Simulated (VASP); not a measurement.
Wanted: the native input for a VASP 6.6.1 run.

- Task: single point
- Functional: PBEsol
- Dispersion: D3(BJ)
- Potentials or basis: VASP PAW PBE potentials, release 64 (S, Mo_sv)
- Cutoff: 400 eV
- k mesh: 12 × 12 × 1
- Occupations: gaussian, width 0.04 eV
- Spin: no spin polarisation
- Dipole correction: yes
- Further INCAR settings: ALGO = Normal; EDIFF = 1e-06; NBANDS = 20; NELMDL = -8

The structure of MoS2 lies in POSCAR:

```
MoS2
1.0
    3.1756121863      0.0000000000      0.0000000000
   -1.5878060932      2.7501608259      0.0000000000
    0.0000000000      0.0000000000     24.5200000000
S Mo
2 1
Direct
    0.6666666667      0.3333333333      0.3179365271
    0.6666666667      0.3333333333      0.4436208023
    0.3333333333      0.6666666667      0.3809165949
```

These files were run (other wordings do the same):

INCAR

```
SYSTEM = MoS2
PREC = Accurate
ENCUT = 400
EDIFF = 1E-6
ISMEAR = 0
SIGMA = 0.04
LREAL = .False.
LASPH = .True.
NELM = 120
ALGO = Normal
ISIF = 2
LWAVE = .False.
LCHARG = .False.
LDIPOL = .True.
IDIPOL = 3
DIPOL = 0.5 0.5 0.381
GGA = PS
IVDW = 12
NBANDS = 20
GGA_COMPAT = .False.
NELMDL = -8
```

KPOINTS

```
Automatic mesh
0
Gamma
  12 12 1
  0 0 0
```

Potentials or basis: VASP PAW PBE potentials, release 64 (S, Mo_sv).

Launch:

```console
$ cat potpaw_PBE.64/S/POTCAR potpaw_PBE.64/Mo_sv/POTCAR > POTCAR
$ mpirun -np 1 vasp_std > vasp.out
```

Results of the run:

- Largest force: 0.114 eV/Å
- Band gap on the k mesh: 1.57 eV (least direct gap 1.67 eV)
- Dispersion energy per atom: -0.241 eV

Caveat: the PAW data sets were made with another functional, which shifts forces and pressure a little.

Wall time 95 s on 1 thread of Intel Xeon 8259CL (shared host), peak memory 0.29 GiB.
